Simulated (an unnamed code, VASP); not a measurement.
## ZnCu2SnSe4: VASP beside the unnamed code

```
CELL_PARAMETERS angstrom
-2.84970 2.84970 5.69176
2.84970 -2.84970 5.69176
2.84970 2.84970 -5.69176
ATOMIC_POSITIONS crystal
Cu 0.00000 0.00000 0.00000
Cu 0.75000 0.25000 0.50000
Zn 0.25000 0.75000 0.50000
Sn 0.50000 0.50000 0.00000
Se 0.10333 0.62916 0.99234
Se 0.37084 0.36319 0.47417
Se 0.63681 0.11098 0.00766
Se 0.88902 0.89667 0.52583
```

Alike in both runs: task single point; functional PBE; k mesh 6 × 6 × 6; occupations fermi-dirac, width 0.02 eV; non-collinear spin, spin-orbit coupling.

|  | VASP | unnamed code |
| --- | --- | --- |
| version | VASP 6.6.1 | unnamed code |
| potentials or method | VASP PAW PBE potentials, release 64 (Cu, Zn, Sn_d, Se) | plane waves, PAW |
| plane-wave cutoff (eV) | 600 | 420 |
| valence electrons in the cell | 72 | 128 |

VASP gave:

| Item | Value |
| --- | --- |
| pressure (GPa) | 2.4 |
| rms of the force components (eV/Å) | 0.062 |

Task: Estimate the unnamed code's values.

Result: Pressure (GPa): 2.2; rms of the force components (eV/Å): 0.068.

Atom by atom the forces differ by 0.006 eV/Å (rms over components). The functional is the same, so the differences come from potentials, cutoffs and numerics. VASP's potentials hold 72 valence electrons a cell and the unnamed code's 128, so a difference there can come from the potentials and not from the codes.

Time and hardware:

|  | VASP | unnamed code |
| --- | --- | --- |
| wall time | not given | 8.6 s |
| run on | 4 cores (one MPI rank each) | 2 threads |
| processor | Intel Xeon Platinum 8559C (Emerald Rapids) | AMD EPYC 7R13 (Zen 3) |
| GPUs | none | 1 NVIDIA H100 GPU |
| launch command | `mpirun -np 4 vasp_ncl > vasp.out` | not recorded |

Each run was timed once on a shared host, so it is rough. A time includes anything else that the run computed. The unnamed code was a development build. These times show the scale of the cost.
